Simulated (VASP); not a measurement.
Write the native input for VASP 6.6.1 that does the following.

- Task: single point
- Functional: PBE
- Potentials or basis: VASP PAW PBE potentials, release 64 (Ni)
- Cutoff: 520 eV
- k mesh: 8 × 14 × 11
- Occupations: fermi-dirac, width 0.1 eV
- Spin: collinear spin, ferromagnetic start
- Starting moments: [2.0, 2.0] μB
- Dipole correction: no
- Further INCAR settings: ALGO = Normal; EDIFF = 1e-07; NBANDS = 21; ISYM = 0

The structure of Ni lies in POSCAR:

```
Ni
1.0
   -1.7692000000     -3.5384000000     -1.7692000000
   -1.7692000000      0.0000000000     -1.7692000000
    1.7692000000      0.0000000000     -1.7692000000
Ni
2
Direct
    0.0000000000      0.0000000000      0.0000000000
    0.5000000000      0.0000000000      0.5000000000
```

One way to write it, as run:

INCAR

```
SYSTEM = Ni
PREC = Accurate ; ENCUT = 520
EDIFF = 1E-7 ; ISMEAR = -1
SIGMA = 0.1 ; LREAL = .FALSE.
LASPH = .TRUE. ; NELM = 150
ALGO = Normal ; ISIF = 2
LWAVE = .FALSE. ; LCHARG = .FALSE.
ISPIN = 2 ; MAGMOM = 2 2
LORBIT = 11 ; LMAXMIX = 4
GGA = PE ; ISYM = 0
NBANDS = 21
```

KPOINTS

```
Automatic mesh
0
G
  8 14 11
  0 0 0
```

Potentials or basis: VASP PAW PBE potentials, release 64 (Ni).

Launch:

```console
$ cat potpaw_PBE.64/Ni/POTCAR > POTCAR
$ mpirun -np 1 vasp_std > vasp.out
```

Results of the run:

The pressure is -2.9 GPa, the net moment is 1.22 μB per cell and the site moments are Ni +0.62 μB. The valence electrons inside the program's atomic spheres are Ni 9.28.

Run time: 3.7 min on 1 thread of AMD EPYC 9R45 96-Core Processor (Zen 5) (shared host), peak memory 0.43 GiB.
